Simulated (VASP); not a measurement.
# SiC: single point with PBE+D3(BJ)

The system is SiC.

```xyz
2
Lattice="0.0000 2.1770 2.1770 2.1770 0.0000 2.1770 2.1770 2.1770 0.0000" Properties=species:S:1:pos:R:3 pbc="T T T"
Si    3.2655    3.2655    3.2655
C     0.0000    0.0000    0.0000
```

* Program: VASP 6.6.1
* Task: single point
* Functional: PBE
* Dispersion: D3(BJ)
* Potentials or basis: VASP PAW PBE potentials, release 64 (Si, C)
* Cutoff: 600 eV
* k mesh: 8 × 8 × 8
* Occupations: gaussian, width 0.1 eV
* Spin: no spin polarisation

* Pressure: -1.0 GPa
* Band gap on the k mesh: 1.35 eV (least direct gap 4.54 eV)
* Dispersion energy per atom: -0.302 eV

Levels at points of the mesh, in eV from the valence-band top:
| k point | band 1 | band 2 | band 3 | band 4 | band 5 | band 6 | band 7 | band 8 |
| --- | --- | --- | --- | --- | --- | --- | --- | --- |
| (0.00, 0.00, 0.00) | -15.43 | 0.00 | 0.00 | 0.00 | 6.27 | 7.33 | 7.33 | 7.33 |
| (0.50, 0.00, 0.00) | -11.85 | -8.55 | -1.05 | -1.05 | 5.46 | 7.24 | 7.24 | 10.07 |
| (0.50, 0.50, 0.00) | -10.39 | -7.80 | -3.19 | -3.19 | 1.35 | 4.33 | 14.07 | 14.07 |

It took 6.9 s on 1 thread of Intel Xeon 8481C (shared host), peak memory 0.16 GiB.

A k mesh can miss the band edges.
